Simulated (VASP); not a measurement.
ZnS, 4 atoms in the cell. Symmetry: P6_3/mmc, No. 194, hexagonal system. Conventional cell: a = 3.946 Å, b = 3.946 Å, c = 5.880 Å, α = 90.00°, β = 90.00°, γ = 120.00°. Zn (site symmetry -6m2) has 5 S at 2.28 to 2.94 Å within 3.0 Å. Within 3.0 Å of S (site symmetry -6m2) lie 5 Zn at 2.28 to 2.94 Å. 

| Quantity | Value |
| --- | --- |
| Program | VASP 6.6.1 |
| Task | single point |
| Functional | r2SCAN |
| Potentials or basis | VASP PAW PBE potentials, release 64 (Zn, S) |
| Cutoff | 520 eV |
| k mesh | 12 × 12 × 4 |
| Occupations | gaussian, width 0.01 eV |
| Spin | no spin polarisation |
| Dipole correction | no |
| Further INCAR settings | ALGO = Normal; EDIFF = 1e-06; NBANDS = 26 |

Potentials or basis: VASP PAW PBE potentials, release 64 (Zn, S).

The run is started by

```console
$ cat potpaw_PBE.64/Zn/POTCAR potpaw_PBE.64/S/POTCAR > POTCAR
$ cp INCAR.step1 INCAR
$ mpirun -np 1 vasp_std > vasp.out
$ cp INCAR.step2 INCAR
$ mpirun -np 1 vasp_std > vasp.out
```

Hardware: 1 thread of Intel(R) Xeon(R) 6975P-C (Granite Rapids), with other jobs on the host.

**Question.** Estimate the wall time of this run.

**Answer.** Run time: 4.2 min on 1 thread of Intel(R) Xeon(R) 6975P-C (Granite Rapids), with other jobs on the host, peak memory 0.26 GiB. Counts: k points 57.
